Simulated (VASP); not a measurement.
# Ni (Pm-3m) in VASP: electric field gradients with PBE

Aim: the electric field gradients of Ni with PBE.

Everything below comes from runs of VASP 6.6.1. Logs are shortened: lines on timing, memory, paths and dates and some standing lists are left out, and cuts for length are marked.

## (1) The cell of the first run

Symmetry: Pm-3m, No. 221, cubic system. Conventional cell: a = 2.329 Å, b = 2.329 Å, c = 2.329 Å, α = 90.00°, β = 90.00°, γ = 90.00°. Ni (site symmetry m-3m) has 6 Ni at 2.33 Å within 3.1 Å.

## (2) Electric field gradients, PBE, non-collinear spin, typed start, spin-orbit coupling

Contents of INCAR:

```
ALGO     = Normal         # electronic algorithm
EDIFF    = 1E-8           # SCF threshold, eV
ENCUT    = 520            # plane-wave cutoff, eV
GGA      = PE             # functional
GGA_COMPAT= False        
ISIF     = 2              # what is computed and relaxed
ISMEAR   = -1             # smearing method
LASPH    = True           # aspherical terms in the spheres
LCHARG   = False          # write CHGCAR
LEFG     = True         
LMAXMIX  = 4              # l up to which the mixer works
LNONCOLLINEAR= True           # non-collinear magnetism
LORBIT   = 11             # projections on sites
LORBMOM  = True         
LREAL    = False          # projectors in reciprocal space
LSORBIT  = True           # spin-orbit coupling
LWAVE    = False          # write WAVECAR
MAGMOM   = 0 0 1.5        # initial moments
NBANDS   = 21             # bands
NELM     = 150            # most SCF steps
PREC     = Accurate       # precision mode
SIGMA    = 0.05           # smearing width, eV
```

Contents of KPOINTS:

```
k-points
0
Gamma
  16 16 16
```

Contents of POSCAR:

```
Ni
1.0
    2.3292659376      0.0000000000      0.0000000000
    0.0000000000      2.3292659376      0.0000000000
    0.0000000000      0.0000000000      2.3292659376
Ni
1
Direct
    0.0000000000      0.0000000000      0.0000000000
```

Potentials or basis: VASP PAW PBE potentials, release 64 (Ni).

Command:

```
cat potpaw_PBE.64/Ni/POTCAR > POTCAR
mpirun -np 1 vasp_ncl > vasp.out
```

OUTCAR:

```text
EDIFF = 1E-8
   ENCUT = 520
   GGA = PE
   ISIF = 2
   ISMEAR = -1
   LASPH = True
   LNONCOLLINEAR = True
   LORBIT = 11
   LREAL = False
   LSORBIT = True
   NELM = 150
   PREC = Accurate

 ion  position               nearest neighbor table
   1  0.000  0.000  0.000-

  LATTYP: Found a simple cubic cell.
 ALAT       =     2.3292659376

  Lattice vectors:

 A1 = (   2.3292659376,   0.0000000000,   0.0000000000)
 A2 = (   0.0000000000,   2.3292659376,   0.0000000000)
 A3 = (   0.0000000000,   0.0000000000,   2.3292659376)

Analysis of symmetry for initial positions (statically):
=====================================================================
 Subroutine PRICEL returns:
 Original cell was already a primitive cell.

 Routine SETGRP: Setting up the symmetry group for a
 simple cubic supercell.

 Subroutine GETGRP returns: Found 48 space group operations
[... 9 lines left out ...]

 Routine SETGRP: Setting up the symmetry group for a
 simple cubic supercell.

 Subroutine GETGRP returns: Found 48 space group operations
 (whereof 48 operations were pure point group operations)
 out of a pool of 48 trial point group operations.

The dynamic configuration has the point symmetry O_h .

Analysis of structural, dynamic, and magnetic symmetry:
=====================================================================
 Subroutine PRICEL returns:
 Original cell was already a primitive cell.

 Routine SETGRP: Setting up the symmetry group for a
 simple cubic supercell.

 Subroutine GETGRP returns: Found  8 space group operations
 (whereof  8 operations were pure point group operations)
 out of a pool of 48 trial point group operations.

The overall configuration has the point symmetry C_4h.

 Subroutine INISYM returns: Found  8 space group operations
 (whereof  8 operations are pure point group operations),
 and found     1 'primitive' translations

----------------------------------------------------------------------------------------

                                     Primitive cell

  volume of cell :      12.6374

  direct lattice vectors                    reciprocal lattice vectors
     2.329265938  0.000000000  0.000000000     0.429319806  0.000000000  0.000000000
     0.000000000  2.329265938  0.000000000     0.000000000  0.429319806  0.000000000
     0.000000000  0.000000000  2.329265938     0.000000000  0.000000000  0.429319806

  length of vectors
     2.329265938  2.329265938  2.329265938     0.429319806  0.429319806  0.429319806

  position of ions in fractional coordinates (direct lattice)
     0.000000000  0.000000000  0.000000000

  ion indices of the primitive-cell ions
   primitive index   ion index
                 1           1

----------------------------------------------------------------------------------------

 KPOINTS: k-points

Automatic generation of k-mesh.
 Grid dimensions read from file:
 generate k-points for:   16   16   16

 Generating k-lattice:

  Cartesian coordinates                     Fractional coordinates (reciprocal lattice)
     0.026832488  0.000000000  0.000000000     0.062500000  0.000000000  0.000000000
     0.000000000  0.026832488  0.000000000     0.000000000  0.062500000  0.000000000
     0.000000000  0.000000000  0.026832488     0.000000000  0.000000000  0.062500000

  Length of vectors
     0.026832488  0.026832488  0.026832488

  Shift w.r.t. Gamma in fractional coordinates (k-lattice)
     0.000000000  0.000000000  0.000000000

 Subroutine IBZKPT returns following result:
 ===========================================

 Found    594 irreducible k-points:

 Following reciprocal coordinates:
            Coordinates               Weight
[... 68 lines left out ...]
   GGA     = PE    functional components
   LHFCALC =     F    Hartree Fock is set to
   AEXX    =    0.0000 exact exchange contribution
   IVDW    =     0    specifies the selected vdW correction
   LEPSILON=     F    determine dielectric tensor
   LRPA    =     F    only Hartree local field effects (RPA)
  energy-cutoff  :      520.00
  volume of cell :       12.64
 maximum number of plane-waves:       720
 NGX is ok and might be reduce to    18
   NGX =  9   NGY =  9   NGZ =  9

 number of electron      10.0000018 magnetization       0.0000000      0.0000000      0.5367688

 number of electron      10.0000018 magnetization      -0.0000000     -0.0000000      0.5367553

 number of electron      10.0000018 magnetization      -0.0000000      0.0000000      0.5367498

 Free energy of the ion-electron system (eV)
  ---------------------------------------------------
  ext. energy  EPLUGINS =         0.00000000
  ---------------------------------------------------
  free energy    TOTEN  =        -4.79422054 eV

  energy without entropy =       -4.77846821  energy(sigma->0) =       -4.78634438

 E-fermi :   7.4312     XC(G=0): -12.2964

 val. band max:        7.4305317026   @ k =   0.0000   0.3125   0.3125
 cond. band min:       7.4314689010   @ k =   0.3750  -0.1875   0.0000
 fundamental gap:      0.0009371984
 Fermi energy:         7.4312078062

 k-point     1 :       0.0000    0.0000    0.0000
  band No.  band energies     occupation
      1      -0.5410      1.00000
      2      -0.5183      1.00000
      3       3.8524      1.00000
      4       3.8534      1.00000
      5       4.2898      1.00000
      6       4.2905      1.00000
[... 565 lines left out ...]
     20      31.6768      0.00000
     21      34.3033      0.00000

 [... further k-points ...]
[... 5 lines left out ...]
  --------------------------------------------------------------------------------------
  -------------------------------------------------------------------------------------
  Total       -0.0080040     -0.0080040     -0.0089055      0.0000001      0.0000000      0.0000000
  in kB       -1.0147547     -1.0147547     -1.1290450      0.0000080      0.0000000      0.0000000
  external PRESSURE =      -1.0528515 kB  Pullay stress =       0.0000000 kB

 VOLUME and BASIS-vectors are now :
 -----------------------------------------------------------------------------
  energy-cutoff  :      520.00
  volume of cell :       12.64
      direct lattice vectors                 reciprocal lattice vectors
     2.329265938  0.000000000  0.000000000     0.429319806  0.000000000  0.000000000
     0.000000000  2.329265938  0.000000000     0.000000000  0.429319806  0.000000000
     0.000000000  0.000000000  2.329265938     0.000000000  0.000000000  0.429319806

 POSITION                                       TOTAL-FORCE (eV/Angst)
 -----------------------------------------------------------------------------------
      0.00000      0.00000      0.00000         0.000000      0.000000      0.000000
 -----------------------------------------------------------------------------------
    total drift:                                0.000000      0.000000      0.000000

  FREE ENERGIE OF THE ION-ELECTRON SYSTEM (eV)
  ---------------------------------------------------
  free  energy   TOTEN  =        -4.7942205393 eV

  energy  without entropy=       -4.7784682112  energy(sigma->0) =       -4.78634438

 Electric field gradients (V/A^2)
---------------------------------------------------------------------
 ion       V_xx      V_yy      V_zz      V_xy      V_xz      V_yz
---------------------------------------------------------------------
   1       0.045     0.045    -0.089     0.000    -0.000     0.000
---------------------------------------------------------------------

 Electric field gradients after diagonalization (V/A^2)
 (convention: |V_zz| > |V_xx| > |V_yy|)
----------------------------------------------------------------------
 ion       V_xx      V_yy      V_zz     asymmetry (V_yy - V_xx)/ V_zz
----------------------------------------------------------------------
   1       0.045     0.045    -0.089       0.000
----------------------------------------------------------------------

           NMR quadrupolar parameters

 Cq : quadrupolar parameter    Cq=e*Q*V_zz/h
 eta: asymmetry parameters     (V_yy - V_xx)/ V_zz
 Q  : nuclear electric quadrupole moment in mb (millibarn)
----------------------------------------------------------------------
 ion       Cq(MHz)       eta       Q (mb)
----------------------------------------------------------------------
   1      -0.000       0.000       1.000
----------------------------------------------------------------------

 orbital moment (x)

 # of ion     p       d       tot
 ----------------------------------------
  1         0.000   0.000   0.000
 ----------------------------------------
            0.000   0.000   0.000

 orbital moment (y)

 # of ion     p       d       tot
 ----------------------------------------
  1        -0.000   0.000   0.000
 ----------------------------------------
           -0.000   0.000   0.000

 orbital moment (z)

 # of ion     p       d       tot
 ----------------------------------------
  1         0.000   0.066   0.066
 ----------------------------------------
            0.000   0.066   0.066

 Spin-Orbit-Coupling matrix elements

 Ion:    1  E_soc:     -0.0206319
 l=   1
     0.0000000    -0.0003451    -0.0003439
    -0.0003451     0.0000000    -0.0003451
    -0.0003439    -0.0003451     0.0000000
 l=   2
     0.0000000    -0.0009818     0.0000000    -0.0009818    -0.0020745
    -0.0009818     0.0000000    -0.0014717    -0.0013055    -0.0004973
     0.0000000    -0.0014717     0.0000000    -0.0014717     0.0000000
    -0.0009818    -0.0013055    -0.0014717     0.0000000    -0.0004973
    -0.0020745    -0.0004973     0.0000000    -0.0004973     0.0000000
 l=   3
     0.0000000     0.0000000     0.0000000     0.0000000     0.0000000     0.0000000     0.0000000
     0.0000000     0.0000000     0.0000000     0.0000000     0.0000000     0.0000000     0.0000000
     0.0000000     0.0000000     0.0000000     0.0000000     0.0000000     0.0000000     0.0000000
     0.0000000     0.0000000     0.0000000     0.0000000     0.0000000     0.0000000     0.0000000
     0.0000000     0.0000000     0.0000000     0.0000000     0.0000000     0.0000000     0.0000000
     0.0000000     0.0000000     0.0000000     0.0000000     0.0000000     0.0000000     0.0000000
     0.0000000     0.0000000     0.0000000     0.0000000     0.0000000     0.0000000     0.0000000

 total charge

# of ion       s       p       d       tot
------------------------------------------
    1        0.508   0.385   8.352   9.245

 magnetization (x)

# of ion       s       p       d       tot
------------------------------------------
    1        0.000   0.000   0.000   0.000

 magnetization (y)

# of ion       s       p       d       tot
------------------------------------------
    1       -0.000  -0.000  -0.000  -0.000

 magnetization (z)

# of ion       s       p       d       tot
------------------------------------------
    1       -0.000  -0.002   0.543   0.541
```

Wall time 5.6 min (1 thread of Intel Xeon Platinum 8488C (Sapphire Rapids), shared host); peak memory 0.33 GiB.

What came out:

| Quantity | Value |
| --- | --- |
| Free energy | -4.7942 eV |
| Pressure | -0.1 GPa |
| Net moment | 0.54 μB per cell |
| Valence electrons inside the program's atomic spheres | Ni 9.24 |

Moments on the atoms (μB; x, y, z):
```
Ni  0.00 0.00 0.54
```

Caveat: without QUAD_EFG the Cq values of the log hold for a quadrupole moment of 1 mb, not for the nuclei.
